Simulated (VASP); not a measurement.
# Fe (P4/nmm) in VASP: single point with PBE

Aim: the single point of Fe with PBE.

Everything below comes from runs of VASP 6.6.1. Logs are shortened: lines on timing, memory, paths and dates and some standing lists are left out, and cuts for length are marked.

## 1. The cell of the first run

It takes space group P4/nmm (No. 129, tetragonal). The conventional cell has a = 2.875 Å, b = 2.875 Å, c = 2.875 Å, α = 90.00°, β = 90.00°, γ = 90.00°. Within 3.2 Å of Fe (site symmetry 4mm) lie 14 Fe at 2.46 to 2.87 Å.

## 2. Single point, PBE, non-collinear spin, typed start

Input file INCAR:

```
SYSTEM = Fe
  PREC = Accurate
  ENCUT = 600
  EDIFF = 1E-6
  ISMEAR = -1
  SIGMA = 0.27211386245988
  LREAL = .False.
  LASPH = .True.
  NELM = 200
  ALGO = Normal
  ISIF = 2
  LWAVE = .False.
  LCHARG = .False.
  LNONCOLLINEAR = .True.
  MAGMOM = 0 0 2 0.894 0 1.789
  LORBIT = 11
  LMAXMIX = 4
  GGA = PE
  NBANDS = 28
  GGA_COMPAT = .False.
```

Input file KPOINTS:

```
Automatic mesh
0
Gamma
  2 2 2
  0 0 0
```

Input file POSCAR:

```
Fe
1.0
    2.8745980000      0.0000000000      0.0000000000
    0.0000000000      2.8745980000      0.0000000000
    0.0000000000      0.0000000000      2.8745980000
Fe
2
Direct
    0.0000000000      0.0000000000      0.0000000000
    0.5200000000      0.5000000000      0.5000000000
```

Potentials or basis: VASP PAW PBE potentials, release 64 (Fe).

Launch:

```console
cat potpaw_PBE.64/Fe/POTCAR > POTCAR
mpirun -np 1 vasp_ncl > vasp.out
```

OUTCAR:

```text
SYSTEM = Fe
   PREC = Accurate
   ENCUT = 600
   EDIFF = 1E-6
   ISMEAR = -1
   LREAL = .False.
   LASPH = .True.
   NELM = 200
   ISIF = 2
   LNONCOLLINEAR = .True.
   LORBIT = 11
   GGA = PE

 ion  position               nearest neighbor table
   1  0.000  0.000  0.000-   2 2.46   2 2.46   2 2.46   2 2.46   2 2.52   2 2.52   2 2.52   2 2.52

   2  0.520  0.500  0.500-   1 2.46   1 2.46   1 2.46   1 2.46   1 2.52   1 2.52   1 2.52   1 2.52

  LATTYP: Found a simple cubic cell.
 ALAT       =     2.8745980000

  Lattice vectors:

 A1 = (   2.8745980000,   0.0000000000,   0.0000000000)
 A2 = (   0.0000000000,   2.8745980000,   0.0000000000)
 A3 = (   0.0000000000,   0.0000000000,   2.8745980000)

Analysis of symmetry for initial positions (statically):
=====================================================================
 Subroutine PRICEL returns:
 Original cell was already a primitive cell.

 Routine SETGRP: Setting up the symmetry group for a
 simple cubic supercell.

 Subroutine GETGRP returns: Found 16 space group operations
 (whereof  8 operations were pure point group operations)
 out of a pool of 48 trial point group operations.

The static configuration has the point symmetry C_4v.
 The point group associated with its full space group is D_4h.

Analysis of symmetry for dynamics (positions and initial velocities):
=====================================================================
 Subroutine PRICEL returns:
 Original cell was already a primitive cell.

 Routine SETGRP: Setting up the symmetry group for a
 simple cubic supercell.

 Subroutine GETGRP returns: Found 16 space group operations
 (whereof  8 operations were pure point group operations)
 out of a pool of 48 trial point group operations.

The dynamic configuration has the point symmetry C_4v.
 The point group associated with its full space group is D_4h.

Analysis of structural, dynamic, and magnetic symmetry:
=====================================================================
 Subroutine PRICEL returns:
 Original cell was already a primitive cell.

 Routine SETGRP: Setting up the symmetry group for a
 simple cubic supercell.

 Subroutine GETGRP returns: Found  1 space group operations
 (whereof  1 operations were pure point group operations)
 out of a pool of 48 trial point group operations.

The overall configuration has the point symmetry C_1 .

 Subroutine INISYM returns: Found  1 space group operations
 (whereof  1 operations are pure point group operations),
 and found     1 'primitive' translations

----------------------------------------------------------------------------------------

                                     Primitive cell

  volume of cell :      23.7537

  direct lattice vectors                    reciprocal lattice vectors
     2.874598000  0.000000000  0.000000000     0.347874729  0.000000000  0.000000000
     0.000000000  2.874598000  0.000000000     0.000000000  0.347874729  0.000000000
     0.000000000  0.000000000  2.874598000     0.000000000  0.000000000  0.347874729

  length of vectors
     2.874598000  2.874598000  2.874598000     0.347874729  0.347874729  0.347874729

  position of ions in fractional coordinates (direct lattice)
     0.000000000  0.000000000  0.000000000
     0.520000000  0.500000000  0.500000000

  ion indices of the primitive-cell ions
   primitive index   ion index
                 1           1
                 2           2

----------------------------------------------------------------------------------------

 KPOINTS: Automatic mesh

Automatic generation of k-mesh.
 Grid dimensions read from file:
 generate k-points for:    2    2    2

 Generating k-lattice:

  Cartesian coordinates                     Fractional coordinates (reciprocal lattice)
     0.173937364  0.000000000  0.000000000     0.500000000  0.000000000  0.000000000
     0.000000000  0.173937364  0.000000000     0.000000000  0.500000000  0.000000000
     0.000000000  0.000000000  0.173937364     0.000000000  0.000000000  0.500000000

  Length of vectors
     0.173937364  0.173937364  0.173937364

  Shift w.r.t. Gamma in fractional coordinates (k-lattice)
     0.000000000  0.000000000  0.000000000

 Subroutine IBZKPT returns following result:
 ===========================================

 Found      8 irreducible k-points:

 Following reciprocal coordinates:
            Coordinates               Weight
  0.000000  0.000000  0.000000      1.000000
  0.500000  0.000000  0.000000      1.000000
  0.000000  0.500000  0.000000      1.000000
  0.000000  0.000000  0.500000      1.000000
  0.500000  0.500000  0.000000      1.000000
  0.000000  0.500000  0.500000      1.000000
  0.500000  0.000000  0.500000      1.000000
  0.500000  0.500000  0.500000      1.000000
   k-points           NKPTS =      8   k-points in BZ     NKDIM =      8   number of bands    NBANDS=     28
   number of dos      NEDOS =    301   number of ions     NIONS =      2
   total plane-waves  NPLWV =  13824
   dimension x,y,z NGX =    24 NGY =   24 NGZ =   24
   dimension x,y,z NGXF=    48 NGYF=   48 NGZF=   48
   ions per type =               2
   NGX,Y,Z   is equivalent  to a cutoff of  13.88, 13.88, 13.88 a.u.
   NGXF,Y,Z  is equivalent  to a cutoff of  27.76, 27.76, 27.76 a.u.
 SYSTEM =  Fe
   PREC   = accura    normal or accurate (medium, high low for compatibility)
   ISTART =      0    job   : 0-new  1-cont  2-samecut
   ICHARG =      2    charge: 1-file 2-atom 10-const
   ISPIN  =      1    spin polarized calculation?
   LNONCOLLINEAR =      T non collinear calculations
   LSORBIT =      F    spin-orbit coupling
   LASPH  =      T    aspherical Exc in radial PAW
   ENCUT  =  600.0 eV  44.10 Ry    6.64 a.u.   5.74  5.74  5.74*2*pi/ulx,y,z
   NELM   =    200;   NELMIN=  2; NELMDL= -5     # of ELM steps
   EDIFF  = 0.1E-05   stopping-criterion for ELM
   LREAL  =      F    real-space projection
   EDIFFG = 0.1E-04   stopping-criterion for IOM
   NSW    =      0    number of steps for IOM
   IBRION =     -1    ionic relax: 0-MD 1-quasi-New 2-CG
   NFREE  =      0    steps in history (QN), initial steepest desc. (CG)
   ISIF   =      2    stress and relaxation
   ISYM   =      2    0-nonsym 1-usesym 2-fastsym
   POTIM  = 0.5000    time-step for ionic-motion
   TEBEG  =    0.0;   TEEND  =   0.0 temperature during run
   PSTRESS=    0.0 pullay stress
   NELECT =      16.0000    total number of electrons
   NUPDOWN=      -1.0000    fix difference up-down
   EMIN   =  10.00;   EMAX   =-10.00  energy-range for DOS
   EFERMI =   0.00;   METHOD = LEGACY
   ISMEAR =    -1;   SIGMA  =   0.27  broadening in eV -4-tet -1-fermi 0-gaus
   EFERMI_NEDOS =   21; number of points for ismear=-14 and -15
   IALGO  =     38    algorithm
   IMIX   =      4    mixing-type and parameters
     AMIX     =   0.40;   BMIX     =  1.00
     AMIX_MAG =   1.60;   BMIX_MAG =  1.00
  volume/ion in A,a.u.               =      11.88        80.15
  Fermi-wavevector in a.u.,A,eV,Ry     =   1.435063  2.711876 28.019926  2.059406
  Thomas-Fermi vector in A             =   2.554403
   LORBIT       =     11    0 simple, 1 ext, 2 COOP (PROOUT), +10 PAW based schemes
   GGA     = PE    functional components
   LHFCALC =     F    Hartree Fock is set to
   AEXX    =    0.0000 exact exchange contribution
   IVDW    =     0    specifies the selected vdW correction
   LEPSILON=     F    determine dielectric tensor
   LRPA    =     F    only Hartree local field effects (RPA)
  energy-cutoff  :      600.00
  volume of cell :       23.75
 maximum number of plane-waves:      1680
 NGX is ok and might be reduce to    24

 number of electron      15.9999987 magnetization       1.0339539     -0.0025233      4.4077371

 number of electron      15.9999987 magnetization       1.0306681      0.0011963      4.3630835

 Free energy of the ion-electron system (eV)
  ---------------------------------------------------
  ext. energy  EPLUGINS =         0.00000000
  ---------------------------------------------------
  free energy    TOTEN  =       -14.98625692 eV

  energy without entropy =      -14.00041521  energy(sigma->0) =      -14.49333607

 E-fermi :   5.8202     XC(G=0): -12.8520

 val. band max:        5.7269913535   @ k =   0.5000   0.0000   0.0000
 cond. band min:       5.9364180999   @ k =   0.0000   0.0000   0.0000
 fundamental gap:      0.2094267464
 Fermi energy:         5.8202124315

 k-point     1 :       0.0000    0.0000    0.0000
  band No.  band energies     occupation
      1      -3.0004      1.00000
      2      -2.4057      1.00000
      3       0.8515      1.00000
      4       0.8639      1.00000
      5       2.6287      0.99999
      6       2.6378      0.99999
[... 20 lines left out ...]
     27      15.4852      0.00000
     28      15.5213      0.00000
[... 187 lines left out ...]
 k-point     8 :       0.5000    0.5000    0.5000
  band No.  band energies     occupation
      1       2.3222      1.00000
      2       2.3222      1.00000
      3       2.3536      1.00000
      4       2.3536      1.00000
      5       2.3725      1.00000
      6       2.3725      1.00000
[... 20 lines left out ...]
     27      14.5490      0.00000
     28      14.5490      0.00000

------------------------ aborting loop because EDIFF is reached ----------------------------------------

  FORCE on cell =-STRESS in cart. coord.  units (eV):
  Direction    XX          YY          ZZ          XY          YZ          ZX
  --------------------------------------------------------------------------------------
  -------------------------------------------------------------------------------------
  Total        1.3022738      1.4111562      1.4108843      0.0000000      0.0000000     -0.0000002
  in kB       87.8378144     95.1818908     95.1635494      0.0000033      0.0000007     -0.0000134
  external PRESSURE =      92.7277515 kB  Pullay stress =       0.0000000 kB

 VOLUME and BASIS-vectors are now :
 -----------------------------------------------------------------------------
  energy-cutoff  :      600.00
  volume of cell :       23.75
      direct lattice vectors                 reciprocal lattice vectors
     2.874598000  0.000000000  0.000000000     0.347874729  0.000000000  0.000000000
     0.000000000  2.874598000  0.000000000     0.000000000  0.347874729  0.000000000
     0.000000000  0.000000000  2.874598000     0.000000000  0.000000000  0.347874729

 POSITION                                       TOTAL-FORCE (eV/Angst)
 -----------------------------------------------------------------------------------
      0.00000      0.00000      0.00000         0.165606     -0.000000      0.000000
      1.49479      1.43730      1.43730        -0.165606      0.000000     -0.000000
 -----------------------------------------------------------------------------------
    total drift:                               -0.000071     -0.000000      0.000000

  FREE ENERGIE OF THE ION-ELECTRON SYSTEM (eV)
  ---------------------------------------------------
  free  energy   TOTEN  =       -14.9862569239 eV

  energy  without entropy=      -14.0004152105  energy(sigma->0) =      -14.49333607

 total charge

# of ion       s       p       d       tot
------------------------------------------
    1        0.470   0.506   6.222   7.198
    2        0.470   0.506   6.222   7.198
--------------------------------------------------
tot          0.940   1.012  12.445  14.397

 magnetization (x)

# of ion       s       p       d       tot
------------------------------------------
    1       -0.013   0.015  -0.460  -0.457
    2        0.017   0.036   1.397   1.450
--------------------------------------------------
tot          0.005   0.051   0.937   0.993

 magnetization (y)

# of ion       s       p       d       tot
------------------------------------------
    1        0.000   0.000   0.003   0.003
    2       -0.000   0.000  -0.002  -0.002
--------------------------------------------------
tot          0.000   0.000   0.001   0.001

 magnetization (z)

# of ion       s       p       d       tot
------------------------------------------
    1        0.013   0.110   2.203   2.326
    2        0.006   0.105   1.765   1.876
--------------------------------------------------
tot          0.019   0.215   3.968   4.202
```

It took 82 s on 1 thread of Intel Xeon 8481C, shared host; peak memory 0.2 GiB.

What came out:

| Quantity | Value |
| --- | --- |
| Free energy | -14.9863 eV |
| Pressure | 9.3 GPa |
| Largest force | 0.166 eV/Å |
| Band gap on the k mesh | zero (bands 16 and 17 overlap by 0.46 eV) |
| Net moment | 4.48 μB per cell |
| Valence electrons inside the program's atomic spheres | Fe 7.20 |

Forces in eV/Å, atoms in the order of the input:
```
Fe   0.166  0.000  0.000
Fe  -0.166  0.000  0.000
```

Moments on the atoms (μB; x, y, z):
```
Fe  -0.46  0.00  2.33
Fe   1.45  0.00  1.88
```

Caveat: the k points lie up to 1.09 Å⁻¹ apart, too coarse for converged energies, forces and pressures; so wide a smearing shifts energies and pressures.

The gap in the log of VASP goes by the Fermi energy; the results here count the filled bands.